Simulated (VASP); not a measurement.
# Ag (Fm-3m) in VASP: notebook

Runs on Ag. Level: PBEsol. Tasks: elastic constants.

All numbers are computed with VASP 6.6.1; they aren't measurements. Logs are shortened: lines on timing, memory, paths and dates and some standing lists are left out, and cuts for length are marked.

## (1) The cell of the first run

It takes space group Fm-3m (No. 225, cubic). The conventional cell has a = 3.884 Å, b = 3.884 Å, c = 3.884 Å, α = 90.00°, β = 90.00°, γ = 90.00°. Ag (site symmetry m-3m) has 12 Ag at 2.75 Å within 3.6 Å.

## (2) Elastic constants, PBEsol

Input file INCAR:

```
PREC     = Accurate       # precision mode
ENCUT    = 600            # plane-wave cutoff, eV
EDIFF    = 1E-8           # SCF threshold, eV
ISMEAR   = -1             # smearing method
SIGMA    = 0.15           # smearing width, eV
LREAL    = False          # projectors in reciprocal space
LASPH    = True           # aspherical terms in the spheres
NELM     = 80             # most SCF steps
ALGO     = Fast           # electronic algorithm
ISIF     = 3              # what is computed and relaxed
LWAVE    = False          # write WAVECAR
LCHARG   = False          # write CHGCAR
GGA      = PS             # functional
NBANDS   = 12             # bands
IBRION   = 6              # ionic algorithm
NFREE    = 2            
POTIM    = 0.015          # step
NSW      = 1              # ionic steps
```

Input file KPOINTS:

```
regular mesh
0
Gamma
  20 20 20
```

Input file POSCAR:

```
Ag
1.0
    0.0000000000      1.9421341985      1.9421341985
    1.9421341985      0.0000000000      1.9421341985
    1.9421341985      1.9421341985      0.0000000000
Ag
1
Direct
    0.0000000000      0.0000000000      0.0000000000
```

Potentials or basis: VASP PAW PBE potentials, release 64 (Ag).

Run with:

```
cat potpaw_PBE.64/Ag/POTCAR > POTCAR
mpirun -np 1 vasp_std > vasp.out
```

OUTCAR:

```text
PREC = Accurate
   ENCUT = 600
   EDIFF = 1E-8
   ISMEAR = -1
   LREAL = False
   LASPH = True
   NELM = 80
   ISIF = 3
   GGA = PS
   IBRION = 6
   NFREE = 2
   POTIM = 0.015
   NSW = 1

 ion  position               nearest neighbor table
   1  0.000  0.000  0.000-

  LATTYP: Found a face centered cubic cell.
 ALAT       =     3.8842683970

  Lattice vectors:

 A1 = (   0.0000000000,   1.9421341985,   1.9421341985)
 A2 = (   1.9421341985,   0.0000000000,   1.9421341985)
 A3 = (   1.9421341985,   1.9421341985,   0.0000000000)

Analysis of symmetry for initial positions (statically):
=====================================================================
 Subroutine PRICEL returns:
 Original cell was already a primitive cell.

 Routine SETGRP: Setting up the symmetry group for a
 face centered cubic supercell.

 Subroutine GETGRP returns: Found 48 space group operations
 (whereof 48 operations were pure point group operations)
 out of a pool of 48 trial point group operations.

The static configuration has the point symmetry O_h .

Analysis of symmetry for dynamics (positions and initial velocities):
=====================================================================
 Subroutine PRICEL returns:
 Original cell was already a primitive cell.

 Routine SETGRP: Setting up the symmetry group for a
 face centered cubic supercell.

 Subroutine GETGRP returns: Found 48 space group operations
 (whereof 48 operations were pure point group operations)
 out of a pool of 48 trial point group operations.

The dynamic configuration has the point symmetry O_h .

 Subroutine INISYM returns: Found 48 space group operations
 (whereof 48 operations are pure point group operations),
 and found     1 'primitive' translations

----------------------------------------------------------------------------------------

                                     Primitive cell

  volume of cell :      14.6510

  direct lattice vectors                    reciprocal lattice vectors
     0.000000000  1.942134199  1.942134199    -0.257448739  0.257448739  0.257448739
     1.942134199  0.000000000  1.942134199     0.257448739 -0.257448739  0.257448739
     1.942134199  1.942134199  0.000000000     0.257448739  0.257448739 -0.257448739

  length of vectors
     2.746592523  2.746592523  2.746592523     0.445914296  0.445914296  0.445914296

  position of ions in fractional coordinates (direct lattice)
     0.000000000  0.000000000  0.000000000

  ion indices of the primitive-cell ions
   primitive index   ion index
                 1           1

----------------------------------------------------------------------------------------

 KPOINTS: regular mesh

Automatic generation of k-mesh.
 Grid dimensions read from file:
 generate k-points for:   20   20   20

 Generating k-lattice:

  Cartesian coordinates                     Fractional coordinates (reciprocal lattice)
    -0.012872437  0.012872437  0.012872437     0.050000000  0.000000000  0.000000000
     0.012872437 -0.012872437  0.012872437     0.000000000  0.050000000  0.000000000
     0.012872437  0.012872437 -0.012872437     0.000000000  0.000000000  0.050000000

  Length of vectors
[... 100 lines left out ...]
  ---------------------------------------------------
  ext. energy  EPLUGINS =         0.00000000
  ---------------------------------------------------
  free energy    TOTEN  =        -3.20295144 eV

  energy without entropy =       -3.18605729  energy(sigma->0) =       -3.19450436

------------------------ aborting loop because EDIFF is reached ----------------------------------------

  FORCE on cell =-STRESS in cart. coord.  units (eV):
  Direction    XX          YY          ZZ          XY          YZ          ZX
  --------------------------------------------------------------------------------------
  -------------------------------------------------------------------------------------
  Total        1.9701828      1.9701828      1.9701828      0.0000000      0.0000000      0.0000000
  in kB      215.4514363    215.4514363    215.4514363      0.0000000      0.0000000      0.0000000
  external PRESSURE =     215.4514363 kB  Pullay stress =       0.0000000 kB
[... 86 lines left out ...]
  FREE ENERGIE OF THE ION-ELECTRON SYSTEM (eV)
  ---------------------------------------------------
  free  energy   TOTEN  =        -3.1705289812 eV

  energy  without entropy=       -3.1537199687  energy(sigma->0) =       -3.16212447

[... ionic steps 4 to 12 ...]

--------------------------------------- Ionic step       13  -------------------------------------------

 number of electron      11.0000000 magnetization

------------------------ aborting loop because EDIFF is reached ----------------------------------------
[... 65 lines left out ...]
--------------------------------------- Ionic step       15  -------------------------------------------

 number of electron      11.0000000 magnetization

 Free energy of the ion-electron system (eV)
  ---------------------------------------------------
  ext. energy  EPLUGINS =         0.00000000
  ---------------------------------------------------
  free energy    TOTEN  =        -3.20295139 eV

  energy without entropy =       -3.18605719  energy(sigma->0) =       -3.19450429

 E-fermi :  10.5747     XC(G=0): -13.3408

 val. band max:       10.5245387240   @ k =   0.5000   0.2500   0.1000
 cond. band min:      10.5943433159   @ k =   0.4500   0.3500   0.0000
 fundamental gap:      0.0698045920
 Fermi energy:        10.5746896775

 k-point     1 :       0.0000    0.0000    0.0000
  band No.  band energies     occupation
      1       1.5038      2.00000
      2       5.1349      2.00000
      3       5.1349      2.00000
      4       5.1349      2.00000
      5       6.5009      2.00000
      6       6.5009      2.00000
      7      26.7529      0.00000
      8      31.2324      0.00000
      9      31.2324      0.00000
     10      31.2324      0.00000
     11      36.4842      0.00000
     12      38.8028      0.00000
[... 331 lines left out ...]
 k-point    24 :      -0.3500    0.0500    0.0000
  band No.  band energies     occupation
      1       3.2424      2.00000
      2       5.1973      2.00000
      3       5.2516      2.00000
      4       6.7292      2.00000
      5       7.0688      2.00000
      6       7.9719      2.00000
      7      18.3156      0.00000
      8      26.5417      0.00000
      9      29.7056      0.00000
     10      31.4857      0.00000
     11      35.3191      0.00000
     12      35.3224      0.00000

 [... further k-points ...]

------------------------ aborting loop because EDIFF is reached ----------------------------------------

  FORCE on cell =-STRESS in cart. coord.  units (eV):
  Direction    XX          YY          ZZ          XY          YZ          ZX
  --------------------------------------------------------------------------------------
  -------------------------------------------------------------------------------------
  Total        1.9697817      1.9697817      1.9697817      0.0000000      0.0000000     -0.0000000
  in kB      215.4075813    215.4075813    215.4075813      0.0000000      0.0000000     -0.0000000
  external PRESSURE =     215.4075813 kB  Pullay stress =       0.0000000 kB
[... 16 lines left out ...]
  FREE ENERGIE OF THE ION-ELECTRON SYSTEM (eV)
  ---------------------------------------------------
  free  energy   TOTEN  =        -3.2029513873 eV

  energy  without entropy=       -3.1860571934  energy(sigma->0) =       -3.19450429

 INTERNAL STRAIN TENSORS FROM STRAINED CELLS
 ============================================

 INTERNAL STRAIN TENSOR FOR ION    1 for displacements in x,y,z  (eV/Angst):
          X           Y           Z          XY          YZ          ZX
  --------------------------------------------------------------------------------
  x    -0.00000     0.00000     0.00000     0.00000     0.00000     0.00000
  y     0.00000     0.00000    -0.00000     0.00000     0.00000     0.00000
  z    -0.00000    -0.00000    -0.00000     0.00000    -0.00000    -0.00000

 INTERNAL STRAIN TENSORS FROM DISPLACED ATOMS
 ============================================

 INTERNAL STRAIN TENSOR FOR ION    1 for displacements in x,y,z  (eV/Angst):
          X           Y           Z          XY          YZ          ZX
  --------------------------------------------------------------------------------
  x     0.00000     0.00000     0.00000     0.00000     0.00000     0.00000
  y     0.00000     0.00000     0.00000     0.00000     0.00000     0.00000
  z     0.00000     0.00000     0.00000     0.00000     0.00000     0.00000

 Eigenvectors and eigenvalues of the dynamical matrix
 ----------------------------------------------------

   1 f/i=    0.000000 THz     0.000000 2PiTHz    0.000000 cm-1     0.000000 meV
             X         Y         Z           dx          dy          dz
      0.000000  0.000000  0.000000    -0.067641    0.997710    0.000000

   2 f/i=    0.000000 THz     0.000000 2PiTHz    0.000000 cm-1     0.000000 meV
             X         Y         Z           dx          dy          dz
      0.000000  0.000000  0.000000     0.000000    0.000000    1.000000

   3 f/i=    0.000000 THz     0.000000 2PiTHz    0.000000 cm-1     0.000000 meV
             X         Y         Z           dx          dy          dz
      0.000000  0.000000  0.000000    -0.997710   -0.067641    0.000000

--------------------------------------------------------------------------------------------------------

 ELASTIC MODULI CONTR FROM IONIC RELAXATION (kBar)
 Direction    XX          YY          ZZ          XY          YZ          ZX
 --------------------------------------------------------------------------------
 XX           0.0000      0.0000      0.0000      0.0000      0.0000      0.0000
 YY           0.0000      0.0000      0.0000      0.0000      0.0000      0.0000
 ZZ           0.0000      0.0000      0.0000      0.0000      0.0000      0.0000
 XY           0.0000      0.0000      0.0000      0.0000      0.0000      0.0000
 YZ           0.0000      0.0000      0.0000      0.0000      0.0000      0.0000
 ZX           0.0000      0.0000      0.0000      0.0000      0.0000      0.0000
 --------------------------------------------------------------------------------

 TOTAL ELASTIC MODULI (kBar)
 Direction    XX          YY          ZZ          XY          YZ          ZX
 --------------------------------------------------------------------------------
 XX        2518.6850   1888.4776   1888.4776      0.0000     -0.0000      0.0000
 YY        1888.4776   2518.6850   1888.4776      0.0000      0.0000     -0.0000
 ZZ        1888.4776   1888.4776   2518.6850     -0.0000     -0.0000     -0.0000
 XY           0.0000      0.0000     -0.0000   1005.3176      0.0000      0.0000
 YZ          -0.0000      0.0000     -0.0000      0.0000   1005.3176      0.0000
 ZX           0.0000     -0.0000     -0.0000      0.0000      0.0000   1005.3176
 --------------------------------------------------------------------------------
```

Run time: 22 min. Hardware: 1 thread of Intel Xeon 6975P-C (Granite Rapids), shared host; peak memory 0.88 GiB.

Results:

- Elastic constants C11, C12, C44: 273, 210, 101 GPa
- Voigt bulk modulus: 231 GPa

Elastic tensor in Voigt notation (GPa, in the Cartesian axes of the cell as first typed):
```
273 210 210   0   0   0
210 273 210   0   0   0
210 210 273   0   0   0
  0   0   0 101   0   0
  0   0   0   0 101   0
  0   0   0   0   0 101
```

Clamped-ion elastic tensor (GPa):
```
273 210 210   0   0   0
210 273 210   0   0   0
210 210 273   0   0   0
  0   0   0 101   0   0
  0   0   0   0 101   0
  0   0   0   0   0 101
```

Note on the elastic constants: the cell is under a pressure of 21.5 GPa, the mean of the first three numbers on the first "in kB" line of OUTCAR. VASP's IBRION = 6 tables leave the pressure out of the nine constants of the upper-left block (C11, C12, …, C33). This is a convention, and it matters only for a stressed cell: the moduli and the test of stability need the slopes of stress against strain, which include it. So 21.5 GPa was added to those nine, and the others, such as C44, are unchanged. That makes C11 273 GPa in place of 252, and the Voigt bulk modulus 231 GPa in place of 210. The table in the OUTCAR excerpt is as VASP printed it.

Caveat: the cell is under stress, which shifts elastic constants; the PAW data sets were made with another functional, which shifts forces and pressure a little.

## (3) Elastic constants, PBEsol

This run uses another cell than the first one, of 15.46 Å³/atom.

Input file INCAR:

```
SYSTEM = Ag
  ALGO = Fast
  EDIFF = 1E-8
  ENCUT = 600
  GGA = PS
  IBRION = 6
  ISIF = 3
  ISMEAR = -1
  LASPH = .True.
  LCHARG = .False.
  LREAL = .False.
  LWAVE = .False.
  NBANDS = 12
  NELM = 80
  NFREE = 2
  NSW = 1
  POTIM = 0.015
  PREC = Accurate
  SIGMA = 0.15
```

Input file KPOINTS:

```
k-points
0
Gamma
  20 20 20
  0 0 0
```

Input file POSCAR:

```
Ag
1.0
    0.0000000000      1.9772522480      1.9772522480
    1.9772522480      0.0000000000      1.9772522480
    1.9772522480      1.9772522480      0.0000000000
Ag
1
Direct
    0.0000000000      0.0000000000      0.0000000000
```

Potentials or basis: VASP PAW PBE potentials, release 64 (Ag).

Run with:

```
cat potpaw_PBE.64/Ag/POTCAR > POTCAR
mpirun -np 1 vasp_std > vasp.out
```

Run time: 23 min. Hardware: 1 thread of Intel Xeon 6975P-C (Granite Rapids), shared host; peak memory 0.88 GiB.

It converged, with:

```yaml
Elastic_constants_C11_C12_C44: 212, 159, 80 GPa
Voigt_bulk_modulus: 177 GPa
```

Elastic tensor in Voigt notation (GPa, in the Cartesian axes of the cell as first typed):
```
212 159 159   0   0   0
159 212 159   0   0   0
159 159 212   0   0   0
  0   0   0  80   0   0
  0   0   0   0  80   0
  0   0   0   0   0  80
```

Clamped-ion elastic tensor (GPa):
```
212 159 159   0   0   0
159 212 159   0   0   0
159 159 212   0   0   0
  0   0   0  80   0   0
  0   0   0   0  80   0
  0   0   0   0   0  80
```

Note on the elastic constants: here the cell is under a pressure of 10.7 GPa, so 10.7 GPa was added to the nine constants of the upper-left block (C11, C12, …, C33). That makes C11 212 GPa in place of 202, and the Voigt bulk modulus 177 GPa in place of 166.

Caveat: the cell is under stress, which shifts elastic constants; the PAW data sets were made with another functional, which shifts forces and pressure a little.
